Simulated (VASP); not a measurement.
# ErCl (Fm-3m) in VASP: a series of runs

ErCl is run at these levels: PBE; tasks: single point, relaxation of cell and atoms.

Program: VASP 6.6.1. These are calculated values, not measurements. Logs are shortened: lines on timing, memory, paths and dates and some standing lists are left out, and cuts for length are marked.

## 1. The cell of the first run

It takes space group Fm-3m (No. 225, cubic). The conventional cell has a = 5.565 Å, b = 5.565 Å, c = 5.565 Å, α = 90.00°, β = 90.00°, γ = 90.00°. Within 3.7 Å of Er (site symmetry m-3m) lie 6 Cl at 2.78 Å. Cl (site symmetry m-3m) has 6 Er at 2.78 Å within 3.7 Å.

The cell was generated, and may not be a known phase.

## 2. Single point, PBE

INCAR reads:

```
ALGO     = Normal         # electronic algorithm
EDIFF    = 1E-6           # SCF threshold, eV
ENCUT    = 500            # plane-wave cutoff, eV
GGA      = PE             # functional
GGA_COMPAT= False        
ISIF     = 2              # what is computed and relaxed
ISMEAR   = 0              # smearing method
LASPH    = True           # aspherical terms in the spheres
LCHARG   = False          # write CHGCAR
LMAXMIX  = 6              # l up to which the mixer works
LREAL    = False          # projectors in reciprocal space
LWAVE    = False          # write WAVECAR
NBANDS   = 15             # bands
NELM     = 200            # most SCF steps
PREC     = Accurate       # precision mode
SIGMA    = 0.1            # smearing width, eV
```

KPOINTS reads:

```
k-points
0
Gamma
  6 6 6
```

POSCAR reads:

```
ErCl
1.0
    0.0000000000      2.7826141000      2.7826141000
    2.7826141000      0.0000000000      2.7826141000
    2.7826141000      2.7826141000      0.0000000000
Er Cl
1 1
Direct
    0.5000000000      0.5000000000      0.5000000000
    0.0000000000      0.0000000000      0.0000000000
```

Potentials or basis: VASP PAW PBE potentials, release 64 (Er_3, Cl), 4f in core.

Command:

```
$ cat potpaw_PBE.64/Er_3/POTCAR potpaw_PBE.64/Cl/POTCAR > POTCAR
$ mpirun -np 1 vasp_std > vasp.out
```

OUTCAR:

```text
EDIFF = 1E-6
   ENCUT = 500
   GGA = PE
   ISIF = 2
   ISMEAR = 0
   LASPH = True
   LREAL = False
   NELM = 200
   PREC = Accurate

 ion  position               nearest neighbor table
   1  0.500  0.500  0.500-   2 2.78   2 2.78   2 2.78   2 2.78   2 2.78   2 2.78
   2  0.000  0.000  0.000-   1 2.78   1 2.78   1 2.78   1 2.78   1 2.78   1 2.78

  LATTYP: Found a face centered cubic cell.
 ALAT       =     5.5652282000

  Lattice vectors:

 A1 = (   0.0000000000,   2.7826141000,   2.7826141000)
 A2 = (   2.7826141000,   0.0000000000,   2.7826141000)
 A3 = (   2.7826141000,   2.7826141000,   0.0000000000)

Analysis of symmetry for initial positions (statically):
=====================================================================
 Subroutine PRICEL returns:
 Original cell was already a primitive cell.

 Routine SETGRP: Setting up the symmetry group for a
 face centered cubic supercell.

 Subroutine GETGRP returns: Found 48 space group operations
 (whereof 48 operations were pure point group operations)
 out of a pool of 48 trial point group operations.

The static configuration has the point symmetry O_h .

Analysis of symmetry for dynamics (positions and initial velocities):
=====================================================================
 Subroutine PRICEL returns:
 Original cell was already a primitive cell.

 Routine SETGRP: Setting up the symmetry group for a
 face centered cubic supercell.

 Subroutine GETGRP returns: Found 48 space group operations
 (whereof 48 operations were pure point group operations)
 out of a pool of 48 trial point group operations.

The dynamic configuration has the point symmetry O_h .

 Subroutine INISYM returns: Found 48 space group operations
 (whereof 48 operations are pure point group operations),
 and found     1 'primitive' translations

----------------------------------------------------------------------------------------

                                     Primitive cell

  volume of cell :      43.0912

  direct lattice vectors                    reciprocal lattice vectors
     0.000000000  2.782614100  2.782614100    -0.179687151  0.179687151  0.179687151
     2.782614100  0.000000000  2.782614100     0.179687151 -0.179687151  0.179687151
     2.782614100  2.782614100  0.000000000     0.179687151  0.179687151 -0.179687151

  length of vectors
     3.935210599  3.935210599  3.935210599     0.311227275  0.311227275  0.311227275

  position of ions in fractional coordinates (direct lattice)
     0.500000000  0.500000000  0.500000000
     0.000000000  0.000000000  0.000000000

  ion indices of the primitive-cell ions
   primitive index   ion index
                 1           1
                 2           2

----------------------------------------------------------------------------------------

 KPOINTS: k-points

Automatic generation of k-mesh.
 Grid dimensions read from file:
 generate k-points for:    6    6    6

 Generating k-lattice:

  Cartesian coordinates                     Fractional coordinates (reciprocal lattice)
    -0.029947859  0.029947859  0.029947859     0.166666667  0.000000000  0.000000000
     0.029947859 -0.029947859  0.029947859     0.000000000  0.166666667  0.000000000
     0.029947859  0.029947859 -0.029947859     0.000000000  0.000000000  0.166666667

  Length of vectors
     0.051871213  0.051871213  0.051871213

  Shift w.r.t. Gamma in fractional coordinates (k-lattice)
     0.000000000  0.000000000  0.000000000

 Subroutine IBZKPT returns following result:
 ===========================================

 Found     16 irreducible k-points:

 Following reciprocal coordinates:
            Coordinates               Weight
  0.000000  0.000000  0.000000      1.000000
  0.166667  0.000000  0.000000      8.000000
  0.333333  0.000000  0.000000      8.000000
  0.500000  0.000000  0.000000      4.000000
  0.166667  0.166667  0.000000      6.000000
  0.333333  0.166667  0.000000     24.000000
[... 8 lines left out ...]
 -0.333333  0.333333  0.166667     24.000000
 -0.333333  0.500000  0.166667     12.000000
   k-points           NKPTS =     16   k-points in BZ     NKDIM =     16   number of bands    NBANDS=     15
   number of dos      NEDOS =    301   number of ions     NIONS =      2
   total plane-waves  NPLWV =  27000
   dimension x,y,z NGX =    30 NGY =   30 NGZ =   30
   dimension x,y,z NGXF=    60 NGYF=   60 NGZF=   60
   ions per type =               1   1
   NGX,Y,Z   is equivalent  to a cutoff of  12.67, 12.67, 12.67 a.u.
   NGXF,Y,Z  is equivalent  to a cutoff of  25.35, 25.35, 25.35 a.u.
 SYSTEM =  unknown system
   PREC   = accura    normal or accurate (medium, high low for compatibility)
   ISTART =      0    job   : 0-new  1-cont  2-samecut
   ICHARG =      2    charge: 1-file 2-atom 10-const
   ISPIN  =      1    spin polarized calculation?
   LNONCOLLINEAR =      F non collinear calculations
   LSORBIT =      F    spin-orbit coupling
[... 62 lines left out ...]
      2     -19.1967      2.00000
      3     -19.1967      2.00000
      4     -12.7563      2.00000
      5       0.0568      2.00000
      6       0.0568      2.00000
      7       0.0568      2.00000
      8       4.9318      2.00000
      9       6.2637      2.00000
     10       6.2637      2.00000
     11       6.2637      2.00000
     12       7.1353      0.00002
     13       7.1353      0.00002
     14      13.1931      0.00000
     15      18.8314      0.00000

 k-point     2 :       0.1667    0.0000    0.0000
  band No.  band energies     occupation
      1     -19.2856      2.00000
      2     -19.2024      2.00000
      3     -19.2024      2.00000
      4     -12.5724      2.00000
      5      -0.7467      2.00000
      6      -0.2547      2.00000
      7      -0.2547      2.00000
      8       5.8840      2.00000
      9       6.4857      2.00000
     10       6.7486      1.75514
     11       6.7486      1.75514
     12       7.9427      0.00000
     13       7.9427      0.00000
     14      14.3530      0.00000
     15      16.7169      0.00000

 k-point     3 :       0.3333    0.0000    0.0000
  band No.  band energies     occupation
      1     -19.4531      2.00000
      2     -19.2136      2.00000
      3     -19.2136      2.00000
      4     -12.2022      2.00000
      5      -1.9203      2.00000
      6      -0.7687      2.00000
      7      -0.7687      2.00000
      8       6.6859      1.95952
      9       8.0251      0.00000
     10       8.0251      0.00000
     11       8.0755      0.00000
     12       9.8557      0.00000
     13       9.8557      0.00000
     14      13.3757      0.00000
     15      14.4365      0.00000

 k-point     4 :       0.5000    0.0000    0.0000
  band No.  band energies     occupation
      1     -19.5324      2.00000
      2     -19.2192      2.00000
      3     -19.2192      2.00000
      4     -12.0142      2.00000
      5      -2.4070      2.00000
      6      -0.9889      2.00000
      7      -0.9889      2.00000
      8       7.7234      0.00000
      9       8.0909      0.00000
     10       9.0999      0.00000
     11       9.0999      0.00000
     12      11.7558      0.00000
     13      11.7558      0.00000
     14      12.0639      0.00000
     15      12.0639      0.00000
[... 163 lines left out ...]
 k-point    14 :       0.5000    0.3333    0.1667
  band No.  band energies     occupation
      1     -19.4192      2.00000
      2     -19.2931      2.00000
      3     -19.2461      2.00000
      4     -12.2333      2.00000
      5      -1.7110      2.00000
      6      -0.8430      2.00000
      7      -0.6323      2.00000
      8       5.7230      2.00000
      9       7.7534      0.00000
     10       8.7802      0.00000
     11       9.2677      0.00000
     12       9.9084      0.00000
     13      11.2295      0.00000
     14      11.8201      0.00000
     15      14.2579      0.00000

 k-point    15 :      -0.3333    0.3333    0.1667
  band No.  band energies     occupation
      1     -19.4234      2.00000
      2     -19.3185      2.00000
      3     -19.2649      2.00000
      4     -12.1914      2.00000
      5      -1.6207      2.00000
      6      -0.9550      2.00000
      7      -0.8794      2.00000
      8       6.8504      0.78132
      9       6.9975      0.01837
     10       9.2128      0.00000
     11       9.3992      0.00000
     12       9.9036      0.00000
     13      12.0319      0.00000
     14      12.2605      0.00000
     15      13.7742      0.00000

 k-point    16 :      -0.3333    0.5000    0.1667
  band No.  band energies     occupation
      1     -19.3839      2.00000
      2     -19.3179      2.00000
      3     -19.3082      2.00000
      4     -12.2911      2.00000
      5      -1.1063      2.00000
      6      -1.0341      2.00000
      7      -0.7121      2.00000
      8       5.3841      2.00000
      9       8.1720      0.00000
     10       8.4326      0.00000
     11       9.3338      0.00000
     12      10.4033      0.00000
     13      10.4845      0.00000
     14      13.0312      0.00000
     15      15.0467      0.00000

------------------------ aborting loop because EDIFF is reached ----------------------------------------

  FORCE on cell =-STRESS in cart. coord.  units (eV):
  Direction    XX          YY          ZZ          XY          YZ          ZX
  --------------------------------------------------------------------------------------
  -------------------------------------------------------------------------------------
  Total       -0.2033874     -0.2033874     -0.2033874     -0.0000000     -0.0000000      0.0000000
  in kB       -7.5621561     -7.5621561     -7.5621561     -0.0000000     -0.0000000      0.0000000
  external PRESSURE =      -7.5621561 kB  Pullay stress =       0.0000000 kB

 VOLUME and BASIS-vectors are now :
 -----------------------------------------------------------------------------
  energy-cutoff  :      500.00
  volume of cell :       43.09
      direct lattice vectors                 reciprocal lattice vectors
     0.000000000  2.782614100  2.782614100    -0.179687151  0.179687151  0.179687151
     2.782614100  0.000000000  2.782614100     0.179687151 -0.179687151  0.179687151
     2.782614100  2.782614100  0.000000000     0.179687151  0.179687151 -0.179687151

 POSITION                                       TOTAL-FORCE (eV/Angst)
 -----------------------------------------------------------------------------------
      2.78261      2.78261      2.78261         0.000000      0.000000      0.000000
      0.00000      0.00000      0.00000        -0.000000     -0.000000     -0.000000
 -----------------------------------------------------------------------------------
    total drift:                               -0.000000      0.000000      0.000000

  FREE ENERGIE OF THE ION-ELECTRON SYSTEM (eV)
  ---------------------------------------------------
  free  energy   TOTEN  =        -8.0514252515 eV

  energy  without entropy=       -8.0402056589  energy(sigma->0) =       -8.04581546
```

Wall time 14 s (1 thread of Intel Xeon Platinum 8259CL at 2.50GHz (Skylake/Cascade Lake), shared host); peak memory 0.17 GiB.

What came out:

```yaml
Free_energy: -8.0514 eV
Pressure: -0.8 GPa
Band_gap_on_the_k_mesh: zero (bands 8 and 9 overlap by 1.83 eV)
```

Levels at points of the mesh, in eV from the Fermi level:
| k point | band 4 | band 5 | band 6 | band 7 | band 8 | band 9 | band 10 | band 11 | band 12 | band 13 |
| --- | --- | --- | --- | --- | --- | --- | --- | --- | --- | --- |
| (0.00, 0.00, 0.00) | -19.59 | -6.77 | -6.77 | -6.77 | -1.90 | -0.57 | -0.57 | -0.57 | 0.30 | 0.30 |
| (0.50, 0.00, 0.00) | -18.84 | -9.24 | -7.82 | -7.82 | 0.89 | 1.26 | 2.27 | 2.27 | 4.93 | 4.93 |
| (0.50, 0.50, 0.00) | -19.24 | -8.05 | -7.19 | -7.19 | -2.72 | 1.09 | 1.57 | 2.92 | 3.56 | 3.56 |

Caveat: spin-orbit coupling is left out, which moves the levels of the heavy elements; the 4f electrons are frozen in the core, so they carry no moment and show no levels; the run has no spin polarisation. Spin polarisation is off, so any magnetic state and its effect on volume and gap are missing.

## 3. Single point, PBE

This run uses another cell than the first one, of 20.99 Å³/atom.

INCAR reads:

```
SYSTEM = ErCl
  ALGO = Normal
  EDIFF = 1E-6
  ENCUT = 500
  GGA = PE
  GGA_COMPAT = .False.
  ISIF = 2
  ISMEAR = 0
  LASPH = .True.
  LCHARG = .False.
  LMAXMIX = 6
  LREAL = .False.
  LWAVE = .False.
  NBANDS = 15
  NELM = 200
  PREC = Accurate
  SIGMA = 0.1
```

KPOINTS reads:

```
k-points
0
Gamma
  18 18 18
  0 0 0
```

POSCAR reads:

```
ErCl
1.0
    0.0000000000      2.7583139431      2.7583139431
    2.7583139431      0.0000000000      2.7583139431
    2.7583139431      2.7583139431      0.0000000000
Er Cl
1 1
Direct
    0.5000000000      0.5000000000      0.5000000000
    0.0000000000      0.0000000000      0.0000000000
```

Potentials or basis: VASP PAW PBE potentials, release 64 (Er_3, Cl), 4f in core.

Command:

```
$ cat potpaw_PBE.64/Er_3/POTCAR potpaw_PBE.64/Cl/POTCAR > POTCAR
$ mpirun -np 1 vasp_std > vasp.out
```

Wall time 89 s (1 thread of Intel Xeon Platinum 8259CL at 2.50GHz (Skylake/Cascade Lake), shared host); peak memory 0.25 GiB.

It converged, with:

- Free energy: -8.1181 eV
- Pressure: 0.3 GPa
- Band gap on the k mesh: zero (bands 8 and 9 overlap by 1.93 eV)

Levels at points of the mesh, in eV from the Fermi level:
| k point | band 4 | band 5 | band 6 | band 7 | band 8 | band 9 | band 10 | band 11 | band 12 | band 13 |
| --- | --- | --- | --- | --- | --- | --- | --- | --- | --- | --- |
| (0.00, 0.00, 0.00) | -19.70 | -6.82 | -6.82 | -6.82 | -1.79 | -0.62 | -0.62 | -0.62 | 0.27 | 0.27 |
| (0.50, 0.00, 0.00) | -18.89 | -9.37 | -7.93 | -7.93 | 0.93 | 1.32 | 2.33 | 2.33 | 5.11 | 5.11 |
| (0.50, 0.50, 0.00) | -19.34 | -8.12 | -7.25 | -7.25 | -2.83 | 1.21 | 1.58 | 3.04 | 3.66 | 3.66 |

Caveat: spin-orbit coupling is left out, which moves the levels of the heavy elements; the 4f electrons are frozen in the core, so they carry no moment and show no levels; the run has no spin polarisation.

## 4. Relaxation of cell and atoms, PBE

INCAR reads:

```
PREC     = Accurate       # precision mode
ENCUT    = 500            # plane-wave cutoff, eV
EDIFF    = 1E-7           # SCF threshold, eV
ISMEAR   = 0              # smearing method
SIGMA    = 0.1            # smearing width, eV
LREAL    = F              # projectors in reciprocal space
LASPH    = T              # aspherical terms in the spheres
NELM     = 200            # most SCF steps
ALGO     = Normal         # electronic algorithm
ISIF     = 3              # what is computed and relaxed
LWAVE    = F              # write WAVECAR
LCHARG   = F              # write CHGCAR
GGA      = PE             # functional
IBRION   = 2              # ionic algorithm
NSW      = 100            # ionic steps
EDIFFG   = -0.01          # ionic threshold
GGA_COMPAT= F            
NELMIN   = 4            
LMAXMIX  = 6              # l up to which the mixer works
```

KPOINTS reads:

```
Automatic mesh
0
Gamma
  18 18 18
```

POSCAR reads:

```
ErCl
1.0
    0.0000000000      2.7826141000      2.7826141000
    2.7826141000      0.0000000000      2.7826141000
    2.7826141000      2.7826141000      0.0000000000
Er Cl
1 1
Direct
    0.5000000000      0.5000000000      0.5000000000
    0.0000000000      0.0000000000      0.0000000000
```

Command:

```
$ cat potpaw_PBE.64/Er_3/POTCAR potpaw_PBE.64/Cl/POTCAR > POTCAR
$ mpirun -np 1 vasp_std > vasp.out
```

It took 3.4 min on 1 thread of Intel Xeon Platinum 8259CL at 2.50GHz (Skylake/Cascade Lake), shared host; peak memory 0.25 GiB.

It converged, with:

```
Free energy                           : -8.1188 eV
Relaxed volume                        : 21.10 Å³/atom
Relaxed cell                          : a = 3.908 Å, b = 3.908 Å, c = 3.908 Å, α = 60.00°, β = 60.00°, γ = 60.00°
Space group after relaxing (to 0.1 Å) : Fm-3m (No. 225)
Energy gained by relaxing             : 1.5 meV/atom
Ionic steps                           : 2
Pressure after relaxing               : 0.0 GPa
Band gap on the k mesh                : zero (bands 8 and 9 overlap by 1.91 eV)
```

The path:
| step | energy change (eV) | largest force (eV/Å) | pressure (GPa) | volume (Å³) |
| --- | --- | --- | --- | --- |
| 1 | 0.0000 | 0.0000 | -1.06 | 43.09 |
| 2 | -0.0030 | 0.0000 | 0.00 | 42.21 |

Final structure:
```cif
data_structure
_symmetry_space_group_name_H-M 'P 1'
_symmetry_Int_Tables_number 1
_cell_length_a 3.9081
_cell_length_b 3.9081
_cell_length_c 3.9081
_cell_angle_alpha 60.000
_cell_angle_beta 60.000
_cell_angle_gamma 60.000
_cell_volume 42.21
loop_
_atom_site_label
_atom_site_type_symbol
_atom_site_fract_x
_atom_site_fract_y
_atom_site_fract_z
_atom_site_occupancy
Er1 Er 0.50000 0.50000 0.50000 1
Cl1 Cl 0.00000 0.00000 0.00000 1
```

Levels at points of the mesh, in eV from the Fermi level:
| k point | band 6 | band 7 | band 8 | band 9 | band 10 | band 11 |
| --- | --- | --- | --- | --- | --- | --- |
| (0.00, 0.00, 0.00) | -6.81 | -6.81 | -1.81 | -0.61 | -0.61 | -0.61 |
| (0.50, 0.00, 0.00) | -7.90 | -7.90 | 0.92 | 1.31 | 2.32 | 2.32 |
| (0.50, 0.50, 0.00) | -7.24 | -7.24 | -2.81 | 1.19 | 1.58 | 3.02 |

Caveat: spin-orbit coupling is left out, which moves the levels of the heavy elements; the 4f electrons are frozen in the core, so they carry no moment and show no levels; the run has no spin polarisation.

## 5. The runs side by side

```tsv
task	cell	k mesh	gap on the mesh (eV)	pressure (GPa)
single point	a = 3.935 Å, angles 60.0°, 2 atoms	6 × 6 × 6	none	-0.8
single point	a = 3.901 Å, angles 60.0°, 2 atoms	18 × 18 × 18	none	0.3
relaxation of cell and atoms	relaxed from a = 3.935 Å, angles 60.0°, 2 atoms	18 × 18 × 18	none	0.0
```

Alike in all rows: level PBE; potentials or basis VASP PAW PBE potentials, release 64 (Er_3, Cl), 4f in core; no spin polarisation; cutoff (eV) 500; smearing gaussian 0.1 eV.

Caveats: spin-orbit coupling is left out, which moves the levels of the heavy elements; the 4f electrons are frozen in the core, so they carry no moment and show no levels; the run has no spin polarisation.

Absolute energies hang on the potentials; compare differences alone.
